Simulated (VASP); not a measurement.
Here is a VASP 6.6.1 calculation.

INCAR

```
SYSTEM = W
  ALGO = Normal
  EDIFF = 1E-6
  ENCUT = 500
  GGA = PE
  GGA_COMPAT = .False.
  ISIF = 2
  ISMEAR = 0
  IVDW = 12
  LASPH = .True.
  LCHARG = .False.
  LREAL = .False.
  LWAVE = .False.
  NBANDS = 13
  NELM = 120
  PREC = Accurate
  SIGMA = 0.1
```

Contents of KPOINTS:

```
k-points
0
Gamma
  18 18 18
  0 0 0
```

The input POSCAR:

```
W
1.0
   -1.5474373621      1.5474373621      1.5474373621
    1.5474373621     -1.5474373621      1.5474373621
    1.5474373621      1.5474373621     -1.5474373621
W
1
Direct
    0.0000000000      0.0000000000      0.0000000000
```

Potentials or basis: VASP PAW PBE potentials, release 64 (W_sv).

Launch:

```console
$ cat potpaw_PBE.64/W_sv/POTCAR > POTCAR
$ mpirun -np 1 vasp_std > vasp.out
```

(1) Predict the dispersion energy per atom.

(2) Estimate the pressure.

(3) What does it give for the band gap on the k mesh?

## Answers

(1) -0.745 eV.

(2) 23.6 GPa.

(3) zero (bands 7 and 8 overlap by 7.02 eV).

Caveat: the cell stands under pressure; spin-orbit coupling is left out, which moves the levels of the heavy elements.

Cost: the PBE+D3(BJ) single point behind this took 33 s on one MPI rank of Intel Xeon 8481C. The host was shared, so the time is rough.
